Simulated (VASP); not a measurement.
Set up this calculation in VASP 6.6.1, as the native input.

```
Task                   : single point
Functional             : PBE
Potentials or basis    : VASP PAW PBE potentials, release 64 (O, Ti_sv, N)
Cutoff                 : 520 eV
k mesh                 : 1 × 1 × 1
Occupations            : methfessel-paxton, width 0.1 eV
Spin                   : no spin polarisation
Dipole correction      : no
Further INCAR settings : LREAL = Auto; ALGO = Normal; EDIFF = 1e-06; NBANDS = 148
```

The structure of Ti14N16O (a cell with a defect) lies in POSCAR:

```
Ti14N16O
1.0
   -4.2465873400      4.2465873400      4.2465873400
    4.2465873400     -4.2465873400      4.2465873400
    4.2465873400      4.2465873400     -4.2465873400
O Ti N
1 14 16
Direct
    0.2197525743      0.3672662011      0.0581119568
   -0.0154982094      0.2631225760      0.7479642465
    0.0193395292      0.4985520915      0.4878595056
    0.0098891172      0.7350297427      0.2431208680
    0.2530329448      0.0074237258      0.7382424401
    0.2468044140      0.2371766831      0.4651883599
    0.2365765542      0.7599709465     -0.0178206626
    0.4938838724     -0.0321195560      0.4790410127
    0.5289233024      0.2460027114      0.2649946675
    0.4829051744      0.4989449952      0.0129203748
    0.4980455671      0.7452438268      0.7354265319
    0.7647976457     -0.0154134355      0.2381214418
    0.7661105823      0.2369351951      0.0052958996
    0.7323568906      0.5042001562      0.7622328804
    0.7669902299      0.7505299538      0.5196396125
    0.0082998411     -0.0009973891      0.4977708759
   -0.0055486908      0.2451806396      0.2548281510
   -0.0215762665      0.4998888119     -0.0236130784
    0.0046056983      0.7372240930      0.7329782130
    0.2626234693     -0.0054290653      0.2489390693
    0.2895355497      0.2231184535      0.0054759265
    0.2514948862      0.4967003693      0.7492659977
    0.2527807423      0.7479394030      0.4931448084
    0.5066887427     -0.0033707066     -0.0040408918
    0.5008967978      0.2466914998      0.7412486187
    0.5091457745      0.4946473090      0.4978072581
    0.5232441540      0.7682060296      0.2512923707
    0.7505555037     -0.0013835816      0.7408953939
    0.7573924054      0.2445515462      0.4973564255
    0.7559154547      0.4942468698      0.2446271363
    0.7379578587      0.7325526949     -0.0030993122
```

One way to write it, as run:

INCAR

```
ALGO = Normal
EDIFF = 1E-6
ENCUT = 520
GGA = PE
GGA_COMPAT = F
ISIF = 2
ISMEAR = 1
LASPH = T
LCHARG = F
LREAL = Auto
LWAVE = F
NBANDS = 148
NELM = 120
PREC = Accurate
SIGMA = 0.1
```

KPOINTS

```
k-points
0
Gamma
  1 1 1
```

Potentials or basis: VASP PAW PBE potentials, release 64 (O, Ti_sv, N).

Run with:

```bash
$ cat potpaw_PBE.64/O/POTCAR potpaw_PBE.64/Ti_sv/POTCAR potpaw_PBE.64/N/POTCAR > POTCAR
$ mpirun -np 1 vasp_gam > vasp.out
```

Results of the run:

```
Pressure      : 3.5 GPa
Largest force : 0.333 eV/Å
```

Caveat: the k points lie up to 1.05 Å⁻¹ apart, too coarse for converged energies, forces and pressures.

Run time: 5.5 min on 1 thread of Intel Xeon 8259CL, with other jobs on the host, peak memory 0.42 GiB.
